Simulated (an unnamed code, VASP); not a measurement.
**BAs in VASP and in the unnamed code**

INCAR

```
PREC = Accurate ; ENCUT = 560
EDIFF = 1E-6 ; ISMEAR = 0
SIGMA = 0.02 ; LREAL = False
LASPH = True ; NELM = 120
ALGO = Normal ; ISIF = 2
LWAVE = False ; LCHARG = False
GGA = PE ; NBANDS = 16
GGA_COMPAT = False
```

File KPOINTS:

```
Automatic mesh
0
Gamma
  12 12 8
```

Contents of POSCAR:

```
BAs
1.0
    3.3839707244      0.0000000000      0.0000000000
   -1.6919853622      2.9306046130      0.0000000000
    0.0000000000      0.0000000000      5.1205753876
B As
1 1
Direct
    0.6666666667      0.3333333333      0.5000000000
    0.3333333333      0.6666666667      0.5000000000
```

Input for the unnamed code:

```yaml
crystal:
  lattice:
    - [3.3839707244, 0.0, 0.0]
    - [-1.6919853622, 2.930604613, 0.0]
    - [0.0, 0.0, 5.1205753876]
  atoms:
    - { symbol: B, position: [0.6666666667, 0.3333333333, 0.5] }
    - { symbol: As, position: [0.3333333333, 0.6666666667, 0.5] }
basis:
  ecutwfc: 420
kpoints:
  mp_grid: { grid: [12, 12, 8] }
  band_path:
    path:
      - [[0.0, 0.0, 0.0], [0.5, 0.0, 0.0], [0.33333333, 0.33333333, 0.0], [0.0, 0.0, 0.0], [0.0, 0.0, 0.5], [0.5, 0.0, 0.5], [0.33333333, 0.33333333, 0.5], [0.0, 0.0, 0.5]]
      - [[0.5, 0.0, 0.5], [0.5, 0.0, 0.0]]
      - [[0.33333333, 0.33333333, 0.5], [0.33333333, 0.33333333, 0.0]]
    npoints: 14
hamiltonian:
  xc: pbe
scf:
  occupations: { method: gaussian, width: 0.02 }
  n_extra_bands: 6
output:
  forces: true
  stress: true
  eigenvalues: true
  populations: true
  dos: { projected: true, de: 0.02, nscf_kmesh: { grid: [18, 18, 12] } }
  bader: true
  write_density: true
  write_potential: true
  elf: true
  volumetric_format: npy
```

Alike in both runs: task single point; functional PBE; k mesh 12 × 12 × 8; occupations gaussian, width 0.02 eV; no spin polarisation.

|  | VASP | unnamed code |
| --- | --- | --- |
| version | VASP 6.6.1 | unnamed code |
| potentials or method | VASP PAW PBE potentials, release 64 (B, As_d) | scalar-relativistic, plane waves, PAW |
| plane-wave cutoff (eV) | 560 | 420 |
| valence electrons in the cell | 18 | 18 |

|  | VASP | unnamed code | unnamed code less VASP |
| --- | --- | --- | --- |
| gap on the k mesh at the Fermi level (eV) | 0.45 | 0.45 | -0.004 |
| least direct gap on the mesh (eV) | 0.73 | 0.72 | -0.005 |
| pressure (GPa) | -0.1 | 0.0 | +0.15 |
| traceless stress, the component that is largest in VASP (GPa) | 0.16 | 0.01 | -0.145 |

How long it took:

- unnamed code: 48 s of wall time on 1 thread of an Arm Neoverse V1, started by `dft run input.yaml --threads 1 --pin off --max-ram 2560MiB --backend cpu --events-out ev --progress --plain --runs-dir out`.

Each run was timed once on a shared host, so it is rough. A time includes anything else that the run computed. The unnamed code was a development build. These times show the scale of the cost.
